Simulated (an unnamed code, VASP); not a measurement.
## TiO2: VASP beside the unnamed code

```
Ti O
1.0
     2.68476   -2.68476   -0.01915
     2.68476    2.68476   -0.01915
    -2.64856    0.00000    4.60760
Ti O
2 4
Direct
  0.12499 0.87501 0.25000
  0.87501 0.12499 0.75000
  0.33113 0.08113 0.66227
  0.66887 0.91887 0.33773
  0.91887 0.66887 0.83773
  0.08113 0.33113 0.16227
```

Change from the starting cell: strain +0.000 along x and y, -0.050 along z, atoms carried along.

Alike in both runs: task single point; functional r2SCAN; k mesh 6 × 6 × 6; occupations gaussian, width 0.05 eV; no spin polarisation; Hubbard terms Ti d U = 4.0 eV.

|  | VASP | unnamed code |
| --- | --- | --- |
| version | VASP 6.6.1 | unnamed code |
| potentials or method | VASP PAW PBE potentials, release 64 (Ti_sv, O) | scalar-relativistic, plane waves, PAW |
| plane-wave cutoff (eV) | 520 | 500 |
| valence electrons in the cell | 48 | 48 |

|  | VASP | unnamed code | unnamed code less VASP |
| --- | --- | --- | --- |
| gap on the k mesh at the Fermi level (eV) | 3.38 | 3.33 | -0.050 |
| least direct gap on the mesh (eV) | 3.66 | 3.60 | -0.057 |
| pressure (GPa) | 20.3 | 14.4 | -5.90 |
| traceless stress, the component that is largest in VASP (GPa) | 13.77 | 13.18 | -0.586 |
| rms of the force components (eV/Å) | 0.732 | 0.603 | -0.1289 |

VASP's potentials were made for PBE, not for r2SCAN. The programs project onto different local orbitals, so the same U acts differently, and such runs can settle in different states. Atom by atom the forces differ by 0.129 eV/Å (rms over components).

Time and hardware:

|  | VASP | unnamed code |
| --- | --- | --- |
| wall time | not given | 13 s |
| run on | 1 core | 2 threads |
| processor | virtual AMD Turin | Arm Neoverse V2 |
| launch command | `mpirun -np 1 vasp_std > vasp.out` | `dft run input.yaml --threads 2 --pin off --max-ram 5120MiB --backend cpu --events-out ev --progress --plain --runs-dir out` |

Each run was timed once on a host shared with other jobs, which can slow it. A time includes anything else that the run computed. The unnamed code was a development build. These times show the scale of the cost.
